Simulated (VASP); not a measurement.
A run of VASP 6.6.1 is set up as follows.

File INCAR:

```
SYSTEM = Rb4ErP
PREC = Accurate
ENCUT = 690
EDIFF = 1E-6
ISMEAR = 0
SIGMA = 0.1
LREAL = .FALSE.
LASPH = .TRUE.
NELM = 300
ALGO = All
ISIF = 2
LWAVE = .FALSE.
LCHARG = .FALSE.
GGA = PE
NBANDS = 40
GGA_COMPAT = .FALSE.
LMAXMIX = 6
ISEARCH = 1
KPAR = 4
```

Contents of KPOINTS:

```
regular mesh
0
G
  4 4 4
  0 0 0
```

Contents of POSCAR:

```
Rb4ErP
1.0
   -3.1520356500      3.1520356500      6.4848716300
    3.1520356500     -3.1520356500      6.4848716300
    3.1520356500      3.1520356500     -6.4848716300
Rb Er P
4 1 1
Direct
    0.7500000000      0.2500000000      0.5000000000
    0.2500000000      0.7500000000      0.5000000000
    0.5000000000      0.0000000000      0.5000000000
    0.0000000000      0.5000000000      0.5000000000
    0.0000000000      0.0000000000      0.0000000000
    0.5000000000      0.5000000000      0.0000000000
```

Potentials or basis: VASP PAW PBE potentials, release 64 (Rb_sv, Er, P).

The run is started by

```bash
$ cat potpaw_PBE.64/Rb_sv/POTCAR potpaw_PBE.64/Er/POTCAR potpaw_PBE.64/P/POTCAR > POTCAR
$ mpirun -np 4 vasp_std > vasp.out
```

Question: Estimate the pressure.

Answer: 3.8 GPa.

Question: Predict the band gap on the k mesh.

Answer: Zero (an odd number of electrons rules out a gap without spin polarisation).

Stress tensor (GPa, compression positive):
```
3.56 0.00 0.00
0.00 3.56 0.00
0.00 0.00 4.34
```

Caveat: the cell stands under pressure; spin-orbit coupling is left out, which moves the levels of the heavy elements; semilocal functionals describe open f shells poorly, which spoils levels, moments and volumes. Spin polarisation is off, so any magnetic state and its effect on volume and gap are missing.

Timing: the PBE single point behind this (6 atoms in its input) took 27 min of wall time on 4 MPI ranks of Intel Xeon Platinum 8488C (Sapphire Rapids). The host was shared, so the time is rough.
